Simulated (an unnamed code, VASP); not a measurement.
## Two plane-wave programs on SiO2

```
Si O
1.0
     4.05135   -0.12974    0.19038
    -0.12974    4.34879   -0.32224
     0.12091   -0.20467    2.73626
Si O
2 4
Direct
  0.49844 0.50259 0.50226
  0.99857 0.99378 0.00280
  0.69546 0.69559 0.99692
  0.19153 0.80509 0.50258
  0.30775 0.30757 0.99641
  0.80826 0.19537 0.49904
```

Change from the starting cell: cell sheared at random, sigma 0.06, atoms nudged by 0.01 Å.

Alike in both runs: task single point; functional PBE; k mesh 6 × 6 × 8; occupations gaussian, width 0.05 eV; no spin polarisation.

|  | VASP | unnamed code |
| --- | --- | --- |
| version | VASP 6.6.1 | unnamed code |
| potentials or method | VASP PAW PBE potentials, release 64 (Si, O) | scalar-relativistic, plane waves, PAW |
| plane-wave cutoff (eV) | 600 | 420 |
| valence electrons in the cell | 32 | 32 |

The unnamed code gave:

```
gap on the k mesh at the Fermi level (eV)                     : 4.25
least direct gap on the mesh (eV)                             : 4.25
pressure (GPa)                                                : 10.4
traceless stress, the component that is largest in VASP (GPa) : 31.65
rms of the force components (eV/Å)                            : 0.455
```

Question: Which values does VASP return?

Answer: gap on the k mesh at the Fermi level (eV): 4.24; least direct gap on the mesh (eV): 4.24; pressure (GPa): 10.2; traceless stress, the component that is largest in VASP (GPa): 32.03; rms of the force components (eV/Å): 0.467.

Atom by atom the forces differ by 0.017 eV/Å (rms over components).

Time and hardware:

|  | VASP | unnamed code |
| --- | --- | --- |
| wall time | not given | 14 s |
| run on | 1 core | 1 thread |
| processor | virtual AMD Turin | Arm Neoverse V2 |
| launch command | `mpirun -np 1 vasp_std > vasp.out` | `dft run input.yaml --threads 1 --pin off --max-ram 2560MiB --backend cpu --events-out ev --progress --plain --runs-dir out` |

Each time is that of a single run on a shared host, so it is rough. A run may also have computed things that aren't shown. The unnamed code was a development build. These times show the scale of the cost.
